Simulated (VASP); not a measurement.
# InSb3: single point with HSE06

InSb3:

```xyz
4
Lattice="0.0000 3.7079 3.7079 3.7079 0.0000 3.7079 3.7079 3.7079 0.0000" Properties=species:S:1:pos:R:3 pbc="T T T"
Sb    3.7079    3.7079    3.7079
Sb    5.5618    5.5618    5.5618
Sb    1.8539    1.8539    1.8539
In    0.0000    0.0000    0.0000
```

| Quantity | Value |
| --- | --- |
| Program | VASP 6.6.1 |
| Task | single point |
| Functional | HSE06 |
| Potentials or basis | VASP PAW PBE potentials, release 64 (Sb, In_d) |
| Cutoff | 520 eV |
| k mesh | 4 × 4 × 4 |
| Occupations | fermi-dirac, width 0.05 eV |
| Spin | no spin polarisation |

```
Pressure               : -0.8 GPa
Band gap on the k mesh : zero (bands 14 and 15 overlap by 3.37 eV)
```

Levels at points of the mesh, in eV from the Fermi level:
```tsv
k point	band 11	band 12	band 13	band 14	band 15	band 16	band 17	band 18
(0.00, 0.00, 0.00)	-3.06	-2.96	-2.96	-2.96	-1.94	-0.91	-0.91	-0.91
(0.50, 0.00, 0.00)	-4.22	-3.22	-3.22	-0.04	0.22	2.31	2.31	3.47
(0.50, 0.50, 0.00)	-6.20	0.75	1.09	1.09	1.93	2.16	2.18	2.18
```

It took 82 min on 1 thread of Intel(R) Xeon(R) Platinum 8259CL CPU @ 2.50GHz (Skylake/Cascade Lake), on a shared host, peak memory 0.37 GiB.

Caveat: the k points lie up to 0.37 Å⁻¹ apart, too coarse for converged energies and pressures of a metal; the PAW data sets were made with another functional, which shifts forces and pressure a little; spin-orbit coupling is left out, which moves the levels of the heavy elements.
